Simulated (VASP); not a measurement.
# Se (P3_121) in VASP: notebook

The runs below take Se through single point, with PBEsol.

Everything below comes from runs of VASP 6.6.1. Logs are shortened: lines on timing, memory, paths and dates and some standing lists are left out, and cuts for length are marked.

### 1 The cell of the first run

Symmetry: P3_121, No. 152, trigonal system. Conventional cell: a = 4.456 Å, b = 4.456 Å, c = 4.755 Å, α = 90.00°, β = 90.00°, γ = 120.00°. Se (site symmetry 2) has 2 Se at 2.35 Å within 3.1 Å.

### 2 Single point, PBEsol

Input file INCAR:

```
PREC     = Accurate       # precision mode
ENCUT    = 500            # plane-wave cutoff, eV
EDIFF    = 1E-6           # SCF threshold, eV
ISMEAR   = -1             # smearing method
SIGMA    = 0.05           # smearing width, eV
LREAL    = False          # projectors in reciprocal space
LASPH    = True           # aspherical terms in the spheres
NELM     = 120            # most SCF steps
ALGO     = Normal         # electronic algorithm
ISIF     = 2              # what is computed and relaxed
LWAVE    = False          # write WAVECAR
LCHARG   = False          # write CHGCAR
GGA      = PS             # functional
NBANDS   = 16             # bands
GGA_COMPAT= False
```

Input file KPOINTS:

```
Automatic mesh
0
Gamma
  7 7 6
```

Input file POSCAR:

```
Se
1.0
    4.4562342146      0.0000000000      0.0000000000
   -2.2281171073      3.8592120350      0.0000000000
    0.0000000000      0.0000000000      4.7554560000
Se
3
Direct
    0.7746000000      0.7746000000      0.0000000000
    0.0000000000      0.2254000000      0.6666666667
    0.2254000000      0.0000000000      0.3333333333
```

Potentials or basis: VASP PAW PBE potentials, release 64 (Se).

Run with:

```bash
$ cat potpaw_PBE.64/Se/POTCAR > POTCAR
$ mpirun -np 1 vasp_std > vasp.out
```

OUTCAR:

```text
PREC = Accurate
   ENCUT = 500
   EDIFF = 1E-6
   ISMEAR = -1
   LREAL = False
   LASPH = True
   NELM = 120
   ISIF = 2
   GGA = PS

 ion  position               nearest neighbor table
   1  0.775  0.775  0.000-   2 2.35   3 2.35
   2  0.000  0.225  0.667-   1 2.35   3 2.35
   3  0.225  0.000  0.333-   1 2.35   2 2.35

  LATTYP: Found a hexagonal cell.
 ALAT       =     4.4562342146
 C/A-ratio  =     1.0671467816

  Lattice vectors:

 A1 = (   4.4562342146,   0.0000000000,   0.0000000000)
 A2 = (  -2.2281171073,   3.8592120350,   0.0000000000)
 A3 = (   0.0000000000,   0.0000000000,   4.7554560000)

Analysis of symmetry for initial positions (statically):
=====================================================================
 Subroutine PRICEL returns:
 Original cell was already a primitive cell.

 Routine SETGRP: Setting up the symmetry group for a
 hexagonal supercell.

 Subroutine GETGRP returns: Found  6 space group operations
 (whereof  2 operations were pure point group operations)
 out of a pool of 24 trial point group operations.

The static configuration has the point symmetry C_2 .
 The point group associated with its full space group is D_3 .

Analysis of symmetry for dynamics (positions and initial velocities):
=====================================================================
 Subroutine PRICEL returns:
 Original cell was already a primitive cell.

 Routine SETGRP: Setting up the symmetry group for a
 hexagonal supercell.

 Subroutine GETGRP returns: Found  6 space group operations
 (whereof  2 operations were pure point group operations)
 out of a pool of 24 trial point group operations.

The dynamic configuration has the point symmetry C_2 .
 The point group associated with its full space group is D_3 .

 Subroutine INISYM returns: Found  6 space group operations
 (whereof  2 operations are pure point group operations),
 and found     1 'primitive' translations

----------------------------------------------------------------------------------------

                                     Primitive cell

  volume of cell :      81.7822

  direct lattice vectors                    reciprocal lattice vectors
     4.456234215  0.000000000  0.000000000     0.224404722  0.129560127  0.000000000
    -2.228117107  3.859212035  0.000000000     0.000000000  0.259120253  0.000000000
     0.000000000  0.000000000  4.755456000     0.000000000  0.000000000  0.210284776

  length of vectors
     4.456234215  4.456234215  4.755456000     0.259120253  0.259120253  0.210284776

  position of ions in fractional coordinates (direct lattice)
     0.774600000  0.774600000  0.000000000
     0.000000000  0.225400000  0.666666667
     0.225400000  0.000000000  0.333333333

  ion indices of the primitive-cell ions
   primitive index   ion index
                 1           1
                 2           2
                 3           3

----------------------------------------------------------------------------------------

 KPOINTS: Automatic mesh

Automatic generation of k-mesh.
 Grid dimensions read from file:
 generate k-points for:    7    7    6

 Generating k-lattice:

  Cartesian coordinates                     Fractional coordinates (reciprocal lattice)
     0.032057817  0.018508590  0.000000000     0.142857143  0.000000000  0.000000000
     0.000000000  0.037017179  0.000000000     0.000000000  0.142857143  0.000000000
     0.000000000  0.000000000  0.035047463     0.000000000  0.000000000  0.166666667

  Length of vectors
     0.037017179  0.037017179  0.035047463

  Shift w.r.t. Gamma in fractional coordinates (k-lattice)
     0.000000000  0.000000000  0.000000000

 Subroutine IBZKPT returns following result:
 ===========================================

 Found     40 irreducible k-points:

 Following reciprocal coordinates:
            Coordinates               Weight
  0.000000  0.000000  0.000000      1.000000
  0.142857  0.000000  0.000000      6.000000
  0.285714  0.000000  0.000000      6.000000
  0.428571  0.000000  0.000000      6.000000
  0.142857  0.142857  0.000000      6.000000
  0.285714  0.142857  0.000000     12.000000
[... 16 lines left out ...]
  0.000000  0.142857  0.333333      6.000000
  0.285714  0.000000  0.333333      6.000000
 [... further k-points ...]
   k-points           NKPTS =     40   k-points in BZ     NKDIM =     40   number of bands    NBANDS=     16
   number of dos      NEDOS =    301   number of ions     NIONS =      3
   total plane-waves  NPLWV =  36864
   dimension x,y,z NGX =    32 NGY =   32 NGZ =   36
   dimension x,y,z NGXF=    64 NGYF=   64 NGZF=   72
   ions per type =               3
   NGX,Y,Z   is equivalent  to a cutoff of  11.94, 11.94, 12.59 a.u.
   NGXF,Y,Z  is equivalent  to a cutoff of  23.88, 23.88, 25.17 a.u.
 SYSTEM =  unknown system
   PREC   = accura    normal or accurate (medium, high low for compatibility)
   ISTART =      0    job   : 0-new  1-cont  2-samecut
   ICHARG =      2    charge: 1-file 2-atom 10-const
   ISPIN  =      1    spin polarized calculation?
   LNONCOLLINEAR =      F non collinear calculations
   LSORBIT =      F    spin-orbit coupling
   LASPH  =      T    aspherical Exc in radial PAW
   ENCUT  =  500.0 eV  36.75 Ry    6.06 a.u.   8.12  8.12  8.67*2*pi/ulx,y,z
   NELM   =    120;   NELMIN=  2; NELMDL= -5     # of ELM steps
   EDIFF  = 0.1E-05   stopping-criterion for ELM
   LREAL  =      F    real-space projection
   EDIFFG = 0.1E-04   stopping-criterion for IOM
   NSW    =      0    number of steps for IOM
   IBRION =     -1    ionic relax: 0-MD 1-quasi-New 2-CG
   NFREE  =      0    steps in history (QN), initial steepest desc. (CG)
   ISIF   =      2    stress and relaxation
   ISYM   =      2    0-nonsym 1-usesym 2-fastsym
   POTIM  = 0.5000    time-step for ionic-motion
   TEBEG  =    0.0;   TEEND  =   0.0 temperature during run
   PSTRESS=    0.0 pullay stress
   NELECT =      18.0000    total number of electrons
   NUPDOWN=      -1.0000    fix difference up-down
   EMIN   =  10.00;   EMAX   =-10.00  energy-range for DOS
   EFERMI =   0.00;   METHOD = LEGACY
   ISMEAR =    -1;   SIGMA  =   0.05  broadening in eV -4-tet -1-fermi 0-gaus
   EFERMI_NEDOS =   21; number of points for ismear=-14 and -15
   IALGO  =     38    algorithm
   IMIX   =      4    mixing-type and parameters
     AMIX     =   0.40;   BMIX     =  1.00
     AMIX_MAG =   1.60;   BMIX_MAG =  1.00
  volume/ion in A,a.u.               =      27.26       183.96
  Fermi-wavevector in a.u.,A,eV,Ry     =   0.988430  1.867862 13.292817  0.976995
  Thomas-Fermi vector in A             =   2.119956
   LORBIT       =      0    0 simple, 1 ext, 2 COOP (PROOUT), +10 PAW based schemes
   GGA     = PS    functional components
   LHFCALC =     F    Hartree Fock is set to
   AEXX    =    0.0000 exact exchange contribution
   IVDW    =     0    specifies the selected vdW correction
   LEPSILON=     F    determine dielectric tensor
   LRPA    =     F    only Hartree local field effects (RPA)
 non-spin polarized calculation
  energy-cutoff  :      500.00
  volume of cell :       81.78
 maximum number of plane-waves:      2092
   NGX = 17   NGY = 17   NGZ = 17

 number of electron      17.9999998 magnetization

 Free energy of the ion-electron system (eV)
  ---------------------------------------------------
  ext. energy  EPLUGINS =         0.00000000
  ---------------------------------------------------
  free energy    TOTEN  =       -11.42980047 eV

  energy without entropy =      -11.42979903  energy(sigma->0) =      -11.42979975

 E-fermi :   3.1347     XC(G=0):  -9.0145

 val. band max:        2.6051773830   @ k =   0.4286   0.1429   0.5000
 cond. band min:       3.6039936844   @ k =   0.0000   0.0000   0.5000
 fundamental gap:      0.9988163014
 Fermi energy:         3.1347258327

 k-point     1 :       0.0000    0.0000    0.0000
  band No.  band energies     occupation
      1     -13.4231      2.00000
      2      -9.0880      2.00000
      3      -9.0880      2.00000
      4      -1.4416      2.00000
      5      -1.3909      2.00000
      6      -1.3909      2.00000
[... 8 lines left out ...]
     15       9.0000      0.00000
     16      10.9111      0.00000

 k-point     2 :       0.1429    0.0000    0.0000
  band No.  band energies     occupation
      1     -13.3516      2.00000
      2      -9.1734      2.00000
      3      -9.0886      2.00000
      4      -1.9471      2.00000
      5      -1.6162      2.00000
      6      -1.1863      2.00000
[... 8 lines left out ...]
     15       9.6042      0.00000
     16      10.9084      0.00000

 k-point     3 :       0.2857    0.0000    0.0000
  band No.  band energies     occupation
      1     -13.1758      2.00000
      2      -9.3941      2.00000
      3      -9.0897      2.00000
      4      -2.3759      2.00000
      5      -1.9408      2.00000
      6      -1.1685      2.00000
[... 8 lines left out ...]
     15      10.5498      0.00000
     16      11.6271      0.00000

 k-point     4 :       0.4286    0.0000    0.0000
  band No.  band energies     occupation
      1     -13.0151      2.00000
      2      -9.6033      2.00000
      3      -9.0902      2.00000
      4      -2.5198      2.00000
      5      -2.1524      2.00000
      6      -1.0460      2.00000
[... 8 lines left out ...]
     15      11.4057      0.00000
     16      12.0289      0.00000
[... 324 lines left out ...]
 k-point    22 :       0.1429    0.0000    0.3333
  band No.  band energies     occupation
      1     -12.7955      2.00000
      2     -11.2397      2.00000
      3      -7.3921      2.00000
      4      -2.2735      2.00000
      5      -1.5753      2.00000
      6      -0.9823      2.00000
[... 8 lines left out ...]
     15      10.3982      0.00000
     16      10.5661      0.00000

 k-point    23 :       0.0000    0.1429    0.3333
  band No.  band energies     occupation
      1     -12.7946      2.00000
      2     -11.2427      2.00000
      3      -7.3810      2.00000
      4      -2.3164      2.00000
      5      -1.6256      2.00000
      6      -1.0139      2.00000
[... 8 lines left out ...]
     15      10.1945      0.00000
     16      10.8677      0.00000

 k-point    24 :       0.2857    0.0000    0.3333
  band No.  band energies     occupation
      1     -12.6388      2.00000
      2     -11.1492      2.00000
      3      -7.7929      2.00000
      4      -2.6285      2.00000
      5      -2.0319      2.00000
      6      -1.1657      2.00000
[... 8 lines left out ...]
     15      10.2460      0.00000
     16      10.6997      0.00000

 [... further k-points ...]

------------------------ aborting loop because EDIFF is reached ----------------------------------------

  FORCE on cell =-STRESS in cart. coord.  units (eV):
  Direction    XX          YY          ZZ          XY          YZ          ZX
  --------------------------------------------------------------------------------------
  -------------------------------------------------------------------------------------
  Total        0.1924777      0.1924777      2.1360352     -0.0000000      0.0000000      0.0000000
  in kB        3.7707877      3.7707877     41.8465986     -0.0000000      0.0000000      0.0000000
  external PRESSURE =      16.4627246 kB  Pullay stress =       0.0000000 kB

 VOLUME and BASIS-vectors are now :
 -----------------------------------------------------------------------------
  energy-cutoff  :      500.00
  volume of cell :       81.78
      direct lattice vectors                 reciprocal lattice vectors
     4.456234215  0.000000000  0.000000000     0.224404722  0.129560127  0.000000000
    -2.228117107  3.859212035  0.000000000     0.000000000  0.259120253  0.000000000
     0.000000000  0.000000000  4.755456000     0.000000000  0.000000000  0.210284776

 POSITION                                       TOTAL-FORCE (eV/Angst)
 -----------------------------------------------------------------------------------
      1.72590      2.98935      0.00000        -0.215744     -0.373680      0.000000
     -0.50222      0.86987      3.17030        -0.215744      0.373680      0.000000
      1.00444      0.00000      1.58515         0.431489     -0.000000     -0.000000
 -----------------------------------------------------------------------------------
    total drift:                               -0.000000     -0.000000     -0.000000

  FREE ENERGIE OF THE ION-ELECTRON SYSTEM (eV)
  ---------------------------------------------------
  free  energy   TOTEN  =       -11.4298004739 eV

  energy  without entropy=      -11.4297990310  energy(sigma->0) =      -11.42979975
```

It took 23 s on 1 thread of Intel Xeon Platinum 8375C at 2.90GHz (Ice Lake), shared host; peak memory 0.19 GiB.

What came out:

```yaml
Free_energy: -11.4298 eV
Pressure: 1.6 GPa
Largest_force: 0.431 eV/Å
Band_gap_on_the_k_mesh: 1.00 eV (least direct gap 1.82 eV)
```

Forces on the atoms (eV/Å):
```
Se  -0.216 -0.374  0.000
Se  -0.216  0.374  0.000
Se   0.431  0.000  0.000
```

Caveat: the PAW data sets were made with another functional, which shifts forces and pressure a little. A k mesh can miss the band edges.

### 3 Single point, PBEsol

Input file INCAR:

```
ALGO = Normal ; EDIFF = 1E-6
ENCUT = 500 ; GGA = PS
GGA_COMPAT = False ; ISIF = 2
ISMEAR = -1 ; LASPH = True
LCHARG = False ; LREAL = False
LWAVE = False ; NBANDS = 16
NELM = 120 ; PREC = Accurate
SIGMA = 0.05
```

Input file KPOINTS:

```
k-points
0
Gamma
  7 7 6
```

Input file POSCAR:

```
Se
1.0
    4.4105280400      0.0000000000      0.0000000000
   -2.2052640200      3.8196293268      0.0000000000
    0.0000000000      0.0000000000      4.8545280000
Se
3
Direct
    0.7746000000      0.7746000000      0.0000000000
    0.0000000000      0.2254000000      0.6666666667
    0.2254000000      0.0000000000      0.3333333333
```

Potentials or basis: VASP PAW PBE potentials, release 64 (Se).

Run with:

```bash
$ cat potpaw_PBE.64/Se/POTCAR > POTCAR
$ mpirun -np 1 vasp_std > vasp.out
```

It took 23 s on 1 thread of Intel Xeon Platinum 8375C at 2.90GHz (Ice Lake), shared host; peak memory 0.19 GiB.

The run converged. Its results:

- Free energy: -11.4641 eV
- Pressure: 1.0 GPa
- Largest force: 0.380 eV/Å
- Band gap on the k mesh: 1.07 eV (least direct gap 1.62 eV)

Forces in eV/Å, atoms in the order of the input:
```
Se  -0.190 -0.329  0.000
Se  -0.190  0.329  0.000
Se   0.380  0.000  0.000
```

Stress tensor (GPa, compression positive):
```
0.11 0.00 0.00
0.00 0.11 0.00
0.00 0.00 2.81
```

Levels at points of the mesh, in eV from the valence-band top:
| k point | band 6 | band 7 | band 8 | band 9 | band 10 | band 11 | band 12 | band 13 |
| --- | --- | --- | --- | --- | --- | --- | --- | --- |
| (0.00, 0.00, 0.00) | -3.92 | -2.15 | -2.15 | -0.44 | 1.93 | 1.93 | 2.04 | 5.96 |
| (0.00, 0.00, 0.50) | -3.52 | -1.67 | -1.67 | -1.05 | 1.07 | 1.07 | 1.32 | 6.29 |

Caveat: the PAW data sets were made with another functional, which shifts forces and pressure a little. A k mesh can miss the band edges.

### 4 Single point, PBEsol

Input file INCAR:

```
SYSTEM = Se
PREC = Accurate
ENCUT = 500
EDIFF = 1E-6
ISMEAR = -1
SIGMA = 0.05
LREAL = .False.
LASPH = .True.
NELM = 120
ALGO = Normal
ISIF = 2
LWAVE = .False.
LCHARG = .False.
GGA = PS
NBANDS = 16
GGA_COMPAT = .False.
```

Input file KPOINTS:

```
Automatic mesh
0
Gamma
  7 7 6
  0 0 0
```

Input file POSCAR:

```
Se
1.0
    4.3231822021      0.0000000000      0.0000000000
   -2.1615911011      3.7439856122      0.0000000000
    0.0000000000      0.0000000000      5.0526720000
Se
3
Direct
    0.7746000000      0.7746000000      0.0000000000
    0.0000000000      0.2254000000      0.6666666667
    0.2254000000      0.0000000000      0.3333333333
```

Run with:

```bash
$ cat potpaw_PBE.64/Se/POTCAR > POTCAR
$ mpirun -np 1 vasp_std > vasp.out
```

Wall time 24 s (1 thread of Intel Xeon Platinum 8375C at 2.90GHz (Ice Lake), shared host); peak memory 0.2 GiB.

The run converged. Its results:

- Free energy: -11.4960 eV
- Pressure: -0.3 GPa
- Largest force: 0.290 eV/Å
- Band gap on the k mesh: 1.01 eV (least direct gap 1.26 eV)

Forces in eV/Å, atoms in the order of the input:
```
Se  -0.145 -0.251  0.000
Se  -0.145  0.251  0.000
Se   0.290  0.000  0.000
```

Stress tensor (GPa, compression positive):
```
-0.45  0.00  0.00
 0.00 -0.45  0.00
 0.00  0.00 -0.04
```

Levels at points of the mesh, in eV from the valence-band top:
| k point | band 7 | band 8 | band 9 | band 10 | band 11 | band 12 |
| --- | --- | --- | --- | --- | --- | --- |
| (0.00, 0.00, 0.00) | -1.97 | -1.97 | -0.36 | 1.77 | 1.77 | 2.22 |
| (0.00, 0.00, 0.50) | -1.46 | -1.46 | -1.18 | 1.16 | 1.22 | 1.22 |

Caveat: the PAW data sets were made with another functional, which shifts forces and pressure a little. A k mesh can miss the band edges.

(Continued in part 2 of 2.)
